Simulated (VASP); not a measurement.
A run of VASP 6.6.1 is set up as follows.

Contents of INCAR:

```
ALGO = Normal ; EDIFF = 1E-6
ENCUT = 500 ; GGA = PE
GGA_COMPAT = F ; ISIF = 2
ISMEAR = -1 ; LASPH = T
LCHARG = T ; LELF = T
LREAL = F ; LVHAR = T
LWAVE = F ; NBANDS = 21
NELM = 120 ; PREC = Accurate
SIGMA = 0.1
```

The input KPOINTS:

```
k-points
0
Gamma
  9 9 9
```

File POSCAR:

```
HfH2
1.0
    0.0000000000      3.2351950000      3.2351950000
    3.2351950000      0.0000000000      3.2351950000
    3.2351950000      3.2351950000      0.0000000000
Hf H
2 4
Direct
    0.0000000000      0.0000000000      0.0000000000
    0.2500000000      0.2500000000      0.2500000000
    0.6250000000      0.6250000000      0.6250000000
    0.1250000000      0.6250000000      0.6250000000
    0.6250000000      0.6250000000      0.1250000000
    0.6250000000      0.1250000000      0.6250000000
```

Potentials or basis: VASP PAW PBE potentials, release 64 (Hf_pv, H).

The run is started by

```bash
$ cat potpaw_PBE.64/Hf_pv/POTCAR potpaw_PBE.64/H/POTCAR > POTCAR
$ mpirun -np 1 vasp_std > vasp.out
```

(1) Estimate the band gap on the k mesh.

(2) Predict the pressure.

Results:

(1) zero (bands 12 and 13 overlap by 0.39 eV).

(2) -5.3 GPa.

Caveat: the cell stands under tension; spin-orbit coupling is left out, which moves the levels of the heavy elements.

The PBE single point behind this (6 atoms in its input) took 59 s of wall time on one MPI rank of Intel Xeon 8481C. The host was shared with other jobs, which can slow a run.
